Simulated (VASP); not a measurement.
BN:

```
B N
1.0
     2.50556    0.00000    0.00000
    -1.25278    2.16987    0.00000
     0.00000    0.00000    6.65288
B N
2 2
Direct
  0.33333 0.66667 0.25000
  0.66667 0.33333 0.75000
  0.33333 0.66667 0.75000
  0.66667 0.33333 0.25000
```

Base run:

* Program: VASP 6.6.1
* Functional: PBE
* Potentials or basis: VASP PAW PBE potentials, release 64 (B, N)
* Cutoff: 600 eV
* k mesh: 10 × 10 × 4
* Occupations: gaussian, width 0.05 eV
* Spin: no spin polarisation

Its results: band gap on the k mesh 4.23 eV (least direct gap 4.67 eV); pressure 2.8 GPa.

Question: The run is repeated on the same cell with these changes: k mesh from 10 × 10 × 4 to 15 × 15 × 6. What comes out?

Answer: Band gap on the k mesh 4.29 eV (least direct gap 4.64 eV); pressure 2.8 GPa.

Caveats: this functional lacks dispersion, which binds layers or chains, so the pressure and a relaxed spacing across them are unreliable.

A k mesh can miss the band edges.

Time and hardware: of two timed runs behind this (PBE single point; inputs of 4 atoms), the shorter took 18 s of wall time and the longer 65 s, on one MPI rank of Intel Xeon (Emerald Rapids). Launch command: `mpirun -np 1 vasp_std > vasp.out`. The hosts were shared with other jobs, which can slow a run.
